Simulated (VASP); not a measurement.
# CaS (Fm-3m) in VASP: single point with r2SCAN

Aim: the single point of CaS with r2SCAN.

All numbers are computed with VASP 6.6.1; they aren't measurements. Logs are shortened: lines on timing, memory, paths and dates and some standing lists are left out, and cuts for length are marked.

### 1 The cell of the first run

It takes space group Fm-3m (No. 225, cubic). The conventional cell has a = 5.633 Å, b = 5.633 Å, c = 5.633 Å, α = 90.00°, β = 90.00°, γ = 90.00°. Within 3.7 Å of S (site symmetry m-3m) lie 6 Ca at 2.82 Å. Ca (site symmetry m-3m) has 6 S at 2.82 Å within 3.7 Å.

### 2 Single point, r2SCAN

Input file POSCAR:

```
CaS
1.0
   11.2664380000      0.0000000000      0.0000000000
    0.0000000000     11.2664380000      0.0000000000
    0.0000000000      0.0000000000     11.2664380000
S Ca
32 32
Direct
    0.2500000000      0.0000000000      0.0000000000
    0.2500000000      0.0000000000      0.5000000000
    0.2500000000      0.5000000000      0.0000000000
    0.2500000000      0.5000000000      0.5000000000
    0.7500000000      0.0000000000      0.0000000000
    0.7500000000      0.0000000000      0.5000000000
    0.7500000000      0.5000000000      0.0000000000
    0.7500000000      0.5000000000      0.5000000000
    0.0000000000      0.2500000000      0.0000000000
    0.0000000000      0.2500000000      0.5000000000
    0.0000000000      0.7500000000      0.0000000000
    0.0000000000      0.7500000000      0.5000000000
    0.5000000000      0.2500000000      0.0000000000
    0.5000000000      0.2500000000      0.5000000000
    0.5000000000      0.7500000000      0.0000000000
    0.5000000000      0.7500000000      0.5000000000
    0.0000000000      0.0000000000      0.2500000000
    0.0000000000      0.0000000000      0.7500000000
    0.0000000000      0.5000000000      0.2500000000
    0.0000000000      0.5000000000      0.7500000000
    0.5000000000      0.0000000000      0.2500000000
    0.5000000000      0.0000000000      0.7500000000
    0.5000000000      0.5000000000      0.2500000000
    0.5000000000      0.5000000000      0.7500000000
    0.2500000000      0.2500000000      0.2500000000
    0.2500000000      0.2500000000      0.7500000000
    0.2500000000      0.7500000000      0.2500000000
    0.2500000000      0.7500000000      0.7500000000
    0.7500000000      0.2500000000      0.2500000000
    0.7500000000      0.2500000000      0.7500000000
    0.7500000000      0.7500000000      0.2500000000
    0.7500000000      0.7500000000      0.7500000000
    0.0000000000      0.0000000000      0.0000000000
    0.0000000000      0.0000000000      0.5000000000
    0.0000000000      0.5000000000      0.0000000000
    0.0000000000      0.5000000000      0.5000000000
    0.5000000000      0.0000000000      0.0000000000
    0.5000000000      0.0000000000      0.5000000000
    0.5000000000      0.5000000000      0.0000000000
    0.5000000000      0.5000000000      0.5000000000
    0.2500000000      0.2500000000      0.0000000000
    0.2500000000      0.2500000000      0.5000000000
    0.2500000000      0.7500000000      0.0000000000
    0.2500000000      0.7500000000      0.5000000000
    0.7500000000      0.2500000000      0.0000000000
    0.7500000000      0.2500000000      0.5000000000
    0.7500000000      0.7500000000      0.0000000000
    0.7500000000      0.7500000000      0.5000000000
    0.2500000000      0.0000000000      0.2500000000
    0.2500000000      0.0000000000      0.7500000000
    0.2500000000      0.5000000000      0.2500000000
    0.2500000000      0.5000000000      0.7500000000
    0.7500000000      0.0000000000      0.2500000000
    0.7500000000      0.0000000000      0.7500000000
    0.7500000000      0.5000000000      0.2500000000
    0.7500000000      0.5000000000      0.7500000000
    0.0000000000      0.2500000000      0.2500000000
    0.0000000000      0.2500000000      0.7500000000
    0.0000000000      0.7500000000      0.2500000000
    0.0000000000      0.7500000000      0.7500000000
    0.5000000000      0.2500000000      0.2500000000
    0.5000000000      0.2500000000      0.7500000000
    0.5000000000      0.7500000000      0.2500000000
    0.5000000000      0.7500000000      0.7500000000
```

Input file INCAR.step1:

```
SYSTEM = CaS
  PREC = Accurate
  ENCUT = 550
  ISMEAR = -1
  SIGMA = 0.05
  LREAL = Auto
  LASPH = .True.
  NELM = 120
  NBANDS = 294
  GGA = PE
  ALGO = Normal
  EDIFF = 1E-5
  LWAVE = .True.
  LCHARG = .False.
  GGA_COMPAT = .False.
```

Input file INCAR.step2:

```
SYSTEM = CaS
  PREC = Accurate
  ENCUT = 550
  EDIFF = 1E-6
  ISMEAR = -1
  SIGMA = 0.05
  LREAL = Auto
  LASPH = .True.
  NELM = 120
  ALGO = Normal
  ISIF = 2
  LWAVE = .False.
  LCHARG = .False.
  METAGGA = R2SCAN
  LMIXTAU = .True.
  NBANDS = 294
  ISTART = 1
  GGA_COMPAT = .False.
```

Input file KPOINTS:

```
Automatic mesh
0
Gamma
  1 1 1
  0 0 0
```

Potentials or basis: VASP PAW PBE potentials, release 64 (S, Ca_sv).

Command:

```console
cat potpaw_PBE.64/S/POTCAR potpaw_PBE.64/Ca_sv/POTCAR > POTCAR
cp INCAR.step1 INCAR
mpirun -np 1 vasp_gam > vasp.out
cp INCAR.step2 INCAR
mpirun -np 1 vasp_gam > vasp.out
```

OUTCAR:

```text
SYSTEM = CaS
   PREC = Accurate
   ENCUT = 550
   EDIFF = 1E-6
   ISMEAR = -1
   LREAL = Auto
   LASPH = .True.
   NELM = 120
   ISIF = 2
   METAGGA = R2SCAN
   ISTART = 1

 ion  position               nearest neighbor table
   1  0.250  0.000  0.000-  33 2.82  37 2.82  41 2.82  43 2.82  49 2.82  50 2.82
   2  0.250  0.000  0.500-  34 2.82  38 2.82  42 2.82  44 2.82  49 2.82  50 2.82
   3  0.250  0.500  0.000-  35 2.82  39 2.82  41 2.82  43 2.82  51 2.82  52 2.82
   4  0.250  0.500  0.500-  36 2.82  40 2.82  42 2.82  44 2.82  51 2.82  52 2.82
   5  0.750  0.000  0.000-  33 2.82  37 2.82  45 2.82  47 2.82  53 2.82  54 2.82
   6  0.750  0.000  0.500-  34 2.82  38 2.82  46 2.82  48 2.82  53 2.82  54 2.82
[... 56 lines left out ...]
  63  0.500  0.750  0.250-  15 2.82  16 2.82  21 2.82  23 2.82  27 2.82  31 2.82
  64  0.500  0.750  0.750-  15 2.82  16 2.82  22 2.82  24 2.82  28 2.82  32 2.82

  LATTYP: Found a simple cubic cell.
 ALAT       =    11.2664380000

  Lattice vectors:

 A1 = (  11.2664380000,   0.0000000000,   0.0000000000)
 A2 = (   0.0000000000,  11.2664380000,   0.0000000000)
 A3 = (   0.0000000000,   0.0000000000,  11.2664380000)

Analysis of symmetry for initial positions (statically):
=====================================================================
 Subroutine PRICEL returns following result:

  LATTYP: Found a face centered cubic cell.
 ALAT       =     5.6332190000

  Lattice vectors:

 A1 = (   2.8166095000,  -2.8166095000,   0.0000000000)
 A2 = (   2.8166095000,   0.0000000000,   2.8166095000)
 A3 = (   0.0000000000,  -2.8166095000,   2.8166095000)

  32 primitive cells build up your supercell.

 Routine SETGRP: Setting up the symmetry group for a
 simple cubic supercell.

 Subroutine GETGRP returns: Found 48 space group operations
 (whereof 48 operations were pure point group operations)
 out of a pool of 48 trial point group operations.

The static configuration has the point symmetry O_h .

Analysis of symmetry for dynamics (positions and initial velocities):
=====================================================================
 Subroutine PRICEL returns following result:

  LATTYP: Found a face centered cubic cell.
 ALAT       =     5.6332190000

  Lattice vectors:

 A1 = (   2.8166095000,  -2.8166095000,   0.0000000000)
 A2 = (   2.8166095000,   0.0000000000,   2.8166095000)
 A3 = (   0.0000000000,  -2.8166095000,   2.8166095000)

  32 primitive cells build up your supercell.

 Routine SETGRP: Setting up the symmetry group for a
 simple cubic supercell.

 Subroutine GETGRP returns: Found 48 space group operations
 (whereof 48 operations were pure point group operations)
 out of a pool of 48 trial point group operations.

The dynamic configuration has the point symmetry O_h .

 Subroutine INISYM returns: Found 48 space group operations
 (whereof 48 operations are pure point group operations),
 and found    32 'primitive' translations

----------------------------------------------------------------------------------------

                                     Primitive cell

  volume of cell :      44.6900

  direct lattice vectors                    reciprocal lattice vectors
     2.816609500 -2.816609500  0.000000000     0.177518396 -0.177518396 -0.177518396
     2.816609500  0.000000000  2.816609500     0.177518396  0.177518396  0.177518396
     0.000000000 -2.816609500  2.816609500    -0.177518396 -0.177518396  0.177518396

  length of vectors
     3.983287355  3.983287355  3.983287355     0.307470881  0.307470881  0.307470881

  position of ions in fractional coordinates (direct lattice)
     0.500000000  0.500000000  0.500000000
     0.000000000  0.000000000  0.000000000

  ion indices of the primitive-cell ions
   primitive index   ion index
                 1           1
                 2          33

----------------------------------------------------------------------------------------

 KPOINTS: Automatic mesh

Automatic generation of k-mesh.
 Grid dimensions read from file:
 generate k-points for:    1    1    1

 Generating k-lattice:

  Cartesian coordinates                     Fractional coordinates (reciprocal lattice)
     0.088759198  0.000000000  0.000000000     1.000000000  0.000000000  0.000000000
     0.000000000  0.088759198  0.000000000     0.000000000  1.000000000  0.000000000
     0.000000000  0.000000000  0.088759198     0.000000000  0.000000000  1.000000000

  Length of vectors
     0.088759198  0.088759198  0.088759198

  Shift w.r.t. Gamma in fractional coordinates (k-lattice)
     0.000000000  0.000000000  0.000000000

 Subroutine IBZKPT returns following result:
 ===========================================

 Found      1 irreducible k-points:

 Following reciprocal coordinates:
            Coordinates               Weight
  0.000000  0.000000  0.000000      1.000000
   k-points           NKPTS =      1   k-points in BZ     NKDIM =      1   number of bands    NBANDS=    294
   number of dos      NEDOS =    301   number of ions     NIONS =     64
   total plane-waves  NPLWV = 729000
   dimension x,y,z NGX =    90 NGY =   90 NGZ =   90
   dimension x,y,z NGXF=   180 NGYF=  180 NGZF=  180
   ions per type =              32  32
   NGX,Y,Z   is equivalent  to a cutoff of  13.28, 13.28, 13.28 a.u.
   NGXF,Y,Z  is equivalent  to a cutoff of  26.56, 26.56, 26.56 a.u.
 SYSTEM =  CaS
   PREC   = accura    normal or accurate (medium, high low for compatibility)
   ISTART =      1    job   : 0-new  1-cont  2-samecut
   ICHARG =      0    charge: 1-file 2-atom 10-const
   ISPIN  =      1    spin polarized calculation?
   LNONCOLLINEAR =      F non collinear calculations
   LSORBIT =      F    spin-orbit coupling
   LASPH  =      T    aspherical Exc in radial PAW
   ENCUT  =  550.0 eV  40.42 Ry    6.36 a.u.  21.54 21.54 21.54*2*pi/ulx,y,z
   NELM   =    120;   NELMIN=  2; NELMDL=  0     # of ELM steps
   EDIFF  = 0.1E-05   stopping-criterion for ELM
   LREAL  =      T    real-space projection
   EDIFFG = 0.1E-04   stopping-criterion for IOM
   NSW    =      0    number of steps for IOM
   IBRION =     -1    ionic relax: 0-MD 1-quasi-New 2-CG
   NFREE  =      0    steps in history (QN), initial steepest desc. (CG)
   ISIF   =      2    stress and relaxation
   ISYM   =      2    0-nonsym 1-usesym 2-fastsym
   POTIM  = 0.5000    time-step for ionic-motion
   TEBEG  =    0.0;   TEEND  =   0.0 temperature during run
   PSTRESS=    0.0 pullay stress
   NELECT =     512.0000    total number of electrons
   NUPDOWN=      -1.0000    fix difference up-down
   EMIN   =  10.00;   EMAX   =-10.00  energy-range for DOS
   EFERMI =   0.00;   METHOD = LEGACY
   ISMEAR =    -1;   SIGMA  =   0.05  broadening in eV -4-tet -1-fermi 0-gaus
   EFERMI_NEDOS =   21; number of points for ismear=-14 and -15
   IALGO  =     38    algorithm
   IMIX   =      4    mixing-type and parameters
     AMIX     =   0.40;   BMIX     =  1.00
     AMIX_MAG =   1.60;   BMIX_MAG =  1.00
  volume/ion in A,a.u.               =      22.34       150.79
  Fermi-wavevector in a.u.,A,eV,Ry     =   1.162460  2.196732 18.385747  1.351314
  Thomas-Fermi vector in A             =   2.299021
   LORBIT       =      0    0 simple, 1 ext, 2 COOP (PROOUT), +10 PAW based schemes
   METAGGA = R2SCAN    functional components
   LHFCALC =     F    Hartree Fock is set to
   AEXX    =    0.0000 exact exchange contribution
   IVDW    =     0    specifies the selected vdW correction
   LEPSILON=     F    determine dielectric tensor
   LRPA    =     F    only Hartree local field effects (RPA)
 non-spin polarized calculation
  energy-cutoff  :      550.00
  volume of cell :     1430.08
 maximum number of plane-waves:     20962
 NGX is ok and might be reduce to    90

 number of electron     511.9999928 magnetization

 Free energy of the ion-electron system (eV)
  ---------------------------------------------------
  ext. energy  EPLUGINS =         0.00000000
  ---------------------------------------------------
  free energy    TOTEN  =      -635.52508746 eV

  energy without entropy =     -635.52508746  energy(sigma->0) =     -635.52508746

 E-fermi :   4.1533     XC(G=0):  -9.9317

 val. band max:        2.7548106457   @ k =   0.0000   0.0000   0.0000
 cond. band min:       5.4416565163   @ k =   0.0000   0.0000   0.0000
 fundamental gap:      2.6868458706
 Fermi energy:         4.1532725506

 k-point     1 :       0.0000    0.0000    0.0000
  band No.  band energies     occupation
      1     -37.9199      2.00000
      2     -37.9111      2.00000
      3     -37.9111      2.00000
      4     -37.9111      2.00000
      5     -37.9111      2.00000
      6     -37.9111      2.00000
[... 260 lines left out ...]
    267       7.3739      0.00000
    268       7.3739      0.00000
 [bands above 268 left out]

------------------------ aborting loop because EDIFF is reached ----------------------------------------

  FORCE on cell =-STRESS in cart. coord.  units (eV):
  Direction    XX          YY          ZZ          XY          YZ          ZX
  --------------------------------------------------------------------------------------
  -------------------------------------------------------------------------------------
  Total       28.7409839     28.7409839     28.7409839      0.0000000     -0.0000000      0.0000000
  in kB       32.1997367     32.1997367     32.1997367      0.0000000     -0.0000000      0.0000000
  external PRESSURE =      32.1997367 kB  Pullay stress =       0.0000000 kB

 VOLUME and BASIS-vectors are now :
 -----------------------------------------------------------------------------
  energy-cutoff  :      550.00
  volume of cell :     1430.08
      direct lattice vectors                 reciprocal lattice vectors
    11.266438000  0.000000000  0.000000000     0.088759198  0.000000000  0.000000000
     0.000000000 11.266438000  0.000000000     0.000000000  0.088759198  0.000000000
     0.000000000  0.000000000 11.266438000     0.000000000  0.000000000  0.088759198

 POSITION                                       TOTAL-FORCE (eV/Angst)
 -----------------------------------------------------------------------------------
      2.81661      0.00000      0.00000        -0.000000     -0.000000     -0.000000
      2.81661      0.00000      5.63322        -0.000000     -0.000000     -0.000000
      2.81661      5.63322      0.00000        -0.000000      0.000000      0.000000
      2.81661      5.63322      5.63322         0.000000      0.000000      0.000000
      8.44983      0.00000      0.00000         0.000000      0.000000      0.000000
      8.44983      0.00000      5.63322        -0.000000      0.000000      0.000000
[... 56 lines left out ...]
      5.63322      8.44983      2.81661        -0.000000      0.000000     -0.000000
      5.63322      8.44983      8.44983         0.000000     -0.000000      0.000000
 -----------------------------------------------------------------------------------
    total drift:                                0.000000      0.000000      0.000000

  FREE ENERGIE OF THE ION-ELECTRON SYSTEM (eV)
  ---------------------------------------------------
  free  energy   TOTEN  =      -635.5250874580 eV

  energy  without entropy=     -635.5250874579  energy(sigma->0) =     -635.52508746
```

Wall time 30 min (1 thread of Intel Xeon Platinum 8488C (Sapphire Rapids), shared host); peak memory 1.6 GiB.

Results:

```yaml
Free_energy: -635.5251 eV
Pressure: 3.2 GPa
Band_gap_on_the_k_mesh: 2.69 eV
```

Caveat: the k points lie up to 0.56 Å⁻¹ apart; the PAW data sets were made with another functional, which shifts forces and pressure a little; an odd mesh through Γ misses points on the zone boundary, where band edges can lie.
